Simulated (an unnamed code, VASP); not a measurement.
## One calculation of GaN, two programs

```
Ga N
1.0
     3.15167    0.00000    0.00000
     0.00000    5.13802    0.00000
     0.00000    0.00000   19.63920
Ga N
4 4
Direct
  0.00000 0.08370 0.42373
  0.50000 0.55920 0.44405
  0.50000 0.05920 0.55595
  0.00000 0.58370 0.57627
  0.00000 0.42941 0.40909
  0.50000 0.92768 0.45235
  0.50000 0.42769 0.54765
  0.00000 0.92941 0.59091
```

Alike in both runs: task single point; functional LDA; k mesh 8 × 5 × 1; occupations fermi-dirac, width 0.02 eV; no spin polarisation.

|  | VASP | unnamed code |
| --- | --- | --- |
| version | VASP 6.6.1 | unnamed code |
| potentials or method | VASP PAW LDA potentials, release 64 (Ga_d, N) | PAW with the unnamed code's default frozen-core files, scalar-relativistic |
| plane-wave cutoff (eV) | 520 | 420 |
| valence electrons in the cell | 72 | 72 |

VASP gave:

| Property | Result |
| --- | --- |
| gap on the k mesh at the Fermi level (eV) | 2.00 |
| rms of the force components (eV/Å) | 0.026 |

Q: What did the unnamed code give for the same quantities?

A: gap on the k mesh at the Fermi level (eV): 2.00; rms of the force components (eV/Å): 0.002.

LDA's correlation is that of Perdew and Zunger in VASP and of Perdew and Wang (1992) in the unnamed code. The unnamed code's warnings: structure snapped to symmetry.

How long it took:

- unnamed code: 42 s of wall time on 3 threads of an Arm Neoverse V1, started by `dft run input.yaml --threads 3 --pin off --max-ram 8192MiB --backend cpu --events-out ev --progress --plain --runs-dir out`.

Each run was timed once on a host shared with other jobs, which can slow it. A run may also have computed things that aren't shown. The unnamed code was a development build. These times show the scale of the cost.
